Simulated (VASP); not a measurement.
ZrO2, 6 atoms in the cell. Symmetry: P4_2/nmc, No. 137, tetragonal system. Conventional cell: a = 3.457 Å, b = 3.457 Å, c = 5.346 Å, α = 90.00°, β = 90.00°, γ = 90.00°. Within 2.7 Å of Zr (site symmetry -4m2) lie 8 O at 2.03 to 2.36 Å. Within 2.7 Å of O (site symmetry 2mm) lie 4 Zr at 2.03 to 2.36 Å and 6 O at 2.50 to 2.67 Å.  This cell differs from its parent crystal: epitaxial xy strain -4.0%.

| Property | Result |
| --- | --- |
| Program | VASP 6.6.1 |
| Task | single point |
| Functional | r2SCAN |
| Potentials or basis | VASP PAW PBE potentials, release 64 (Zr_sv, O) |
| Cutoff | 660 eV |
| k mesh | 8 × 8 × 6 |
| Occupations | gaussian, width 0.01 eV |
| Spin | no spin polarisation |
| Dipole correction | no |
| Further INCAR settings | ALGO = Normal; EDIFF = 1e-06; NBANDS = 33 |

Potentials or basis: VASP PAW PBE potentials, release 64 (Zr_sv, O).

Launch:

```sh
$ cat potpaw_PBE.64/Zr_sv/POTCAR potpaw_PBE.64/O/POTCAR > POTCAR
$ cp INCAR.step1 INCAR
$ mpirun -np 1 vasp_std > vasp.out
$ cp INCAR.step2 INCAR
$ mpirun -np 1 vasp_std > vasp.out
```

Hardware: 1 thread of Oxide Virtual Turin-like Processor (shared host).

Task: How long does it take, and how much memory?

Result: Wall time 11 min on 1 thread of Oxide Virtual Turin-like Processor, on a shared host, peak memory 0.27 GiB. Counts: k points 60.
